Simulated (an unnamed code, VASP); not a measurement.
SnS2: VASP beside the unnamed code

File INCAR:

```
SYSTEM = SnS2
PREC     = Accurate       ! precision mode
ENCUT    = 400            ! plane-wave cutoff, eV
EDIFF    = 1E-6           ! SCF threshold, eV
ISMEAR   = 0              ! smearing method
SIGMA    = 0.02           ! smearing width, eV
LREAL    = .FALSE.        ! projectors in reciprocal space
LASPH    = .TRUE.         ! aspherical terms in the spheres
NELM     = 120            ! most SCF steps
ALGO     = Normal         ! electronic algorithm
ISIF     = 2              ! what is computed and relaxed
LWAVE    = .FALSE.        ! write WAVECAR
LCHARG   = .TRUE.         ! write CHGCAR
LDIPOL   = .TRUE.       
IDIPOL   = 3            
DIPOL    = 0.5 0.5 0.500
GGA      = PE             ! functional
IVDW     = 12             ! dispersion correction
LELF     = .TRUE.         ! ELF
LVHAR    = .TRUE.       
LVACPOTAV= .TRUE.       
NBANDS   = 20             ! bands
GGA_COMPAT= .FALSE.      
NELMDL   = -8
```

The input KPOINTS:

```
Automatic mesh
0
G
  9 9 1
  0 0 0
```

File POSCAR:

```
SnS2
1.0
    3.4450000000      0.0000000000      0.0000000000
   -1.7225000000      2.9834575160      0.0000000000
    0.0000000000      0.0000000000     31.9155374534
S Sn
2 1
Direct
    0.0000000000      0.0000000000      0.4559292463
    0.6666666667      0.3333333333      0.5440994676
    0.3333333333      0.6666666667      0.5000146862
```

Input for the unnamed code:

```yaml
crystal:
  lattice:
    - [3.445, 0.0, 0.0]
    - [-1.7225, 2.983457516, 0.0]
    - [0.0, 0.0, 31.9155374534]
  atoms:
    - { symbol: S, position: [0.0, 0.0, 0.4559292463] }
    - { symbol: Sn, position: [0.3333333333, 0.6666666667, 0.5000146862] }
    - { symbol: S, position: [0.6666666667, 0.3333333333, 0.5440994676] }
  periodic: [true, true, false]
basis:
  ecutwfc: 420
kpoints:
  mp_grid: { grid: [9, 9, 1] }
hamiltonian:
  xc: pbe
  dispersion: d3bj
scf:
  occupations: { method: gaussian, width: 0.02 }
output:
  forces: true
  stress: true
  eigenvalues: true
```

Alike in both runs: task single point; functional PBE; dispersion D3(BJ); k mesh 9 × 9 × 1; occupations gaussian, width 0.02 eV; no spin polarisation.

```csv
,VASP,unnamed code
version,VASP 6.6.1,unnamed code
potentials or method,"VASP PAW PBE potentials, release 64 (S, Sn_d), cutoff 400 eV","scalar-relativistic, plane waves, PAW"
valence electrons in the cell,26,26
```

The unnamed code gave:

```
gap on the k mesh at the Fermi level (eV) : 1.96
least direct gap on the mesh (eV)         : 2.29
rms of the force components (eV/Å)        : 1.074
```

Problem. Estimate VASP's values.

Solution. gap on the k mesh at the Fermi level (eV): 1.96; least direct gap on the mesh (eV): 2.30; rms of the force components (eV/Å): 1.069.

The unnamed code's warnings: structure snapped to symmetry.

Time and hardware:

|  | VASP | unnamed code |
| --- | --- | --- |
| wall time | not given | 3.9 s |
| run on | 1 core | 1 thread |
| processor | AMD EPYC 9R45 (Zen 5) | Intel Xeon Platinum 8488C (Sapphire Rapids) |
| launch command | `mpirun -np 1 vasp_std > vasp.out` | `dft run input.yaml --threads 1 --pin off --max-ram 3072MiB --backend cpu --events-out ev --progress --plain --runs-dir out` |

Each run was timed once on a shared host, so it is rough. A time includes anything else that the run computed. The unnamed code was a development build.
